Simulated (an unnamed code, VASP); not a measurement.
# PtSe2: VASP beside the unnamed code

The input POSCAR:

```
PtSe2
1.0
    3.6389080507      0.0000000000      0.0000000000
   -1.8194540253      3.1513868139      0.0000000000
    0.0000000000      0.0000000000     22.2200000000
Se Pt
2 1
Direct
    0.3333333333      0.6666666667      0.3388829241
    0.6666666667      0.3333333333      0.4616575740
    0.0000000000      0.0000000000      0.4004598001
```

Contents of INCAR.step1:

```
  PREC = Accurate
  ENCUT = 400
  EDIFF = 1E-5
  ISMEAR = 0
  SIGMA = 0.04
  LREAL = F
  LASPH = T
  NELM = 120
  ALGO = Normal
  ISIF = 2
  LWAVE = T
  LCHARG = F
  LDIPOL = T
  IDIPOL = 3
  DIPOL = 0.5 0.5 0.400
  GGA = PE
  NBANDS = 18
  GGA_COMPAT = F
  NELMDL = -8
```

The input INCAR.step2:

```
  PREC = Accurate
  ENCUT = 400
  EDIFF = 1E-6
  ISMEAR = 0
  SIGMA = 0.04
  LREAL = F
  LASPH = T
  NELM = 120
  ALGO = Normal
  ISIF = 2
  LWAVE = F
  LCHARG = F
  LDIPOL = T
  IDIPOL = 3
  DIPOL = 0.5 0.5 0.400
  GGA = PE
  LHFCALC = T
  HFSCREEN = 0.2079
  PRECFOCK = Normal
  ISTART = 1
  NBANDS = 18
  GGA_COMPAT = F
```

Contents of KPOINTS:

```
regular mesh
0
Gamma
  6 6 1
```

Input for the unnamed code:

```yaml
crystal:
  lattice:
    - [3.6389080507, 0.0, 0.0]
    - [-1.8194540253, 3.1513868139, 0.0]
    - [0.0, 0.0, 22.22]
  atoms:
    - { symbol: Se, position: [0.3333333333, 0.6666666667, 0.3388829241] }
    - { symbol: Pt, position: [0.0, 0.0, 0.4004598001] }
    - { symbol: Se, position: [0.6666666667, 0.3333333333, 0.461657574] }
basis:
  ecutwfc: 420
kpoints:
  mp_grid: { grid: [6, 6, 1] }
hamiltonian:
  xc: hse06
  pseudopotentials: { kind: paw, paw: { folder: soft_1 } }
scf:
  occupations: { method: gaussian, width: 0.04 }
  n_extra_bands: 7
  max_iter: 160
output:
  eigenvalues: true
  write_density: true
  write_potential: true
  elf: true
  volumetric_format: npy
efield:
  axis: 3
  dipole_correction: true
```

Alike in both runs: task single point; functional HSE06; k mesh 6 × 6 × 1; occupations gaussian, width 0.04 eV; no spin polarisation.

|  | VASP | unnamed code |
| --- | --- | --- |
| version | VASP 6.6.1 | unnamed code |
| potentials or method | VASP PAW PBE potentials, release 64 (Se, Pt) | scalar-relativistic, plane waves, PAW |
| plane-wave cutoff (eV) | 400 | 420 |
| valence electrons in the cell | 22 | 50 |

The unnamed code gave:

| Property | Result |
| --- | --- |
| gap on the k mesh at the Fermi level (eV) | 2.09 |
| least direct gap on the mesh (eV) | 2.24 |

Problem. Estimate VASP's values.

Solution. gap on the k mesh at the Fermi level (eV): 2.08; least direct gap on the mesh (eV): 2.23.

VASP's potentials hold 22 valence electrons a cell and the unnamed code's 50, so a difference there can come from the potentials and not from the codes. The unnamed code's warnings: xc potential rough in thin density.

Neither program's run includes spin-orbit coupling.

Run times:

|  | VASP | unnamed code |
| --- | --- | --- |
| wall time | not given | 39 s |
| run on | 1 core | 2 threads |
| processor | virtual AMD Turin | AMD EPYC 9R45 (Zen 5) |
| launch command | `mpirun -np 1 vasp_std > vasp.out` | `dft run input.yaml --threads 2 --pin off --max-ram 5120MiB --backend cpu --events-out ev --progress --plain --runs-dir out` |

Each time is that of a single run on a host shared with other jobs, which can slow it. A run may also have computed things that aren't shown. The unnamed code was a development build.
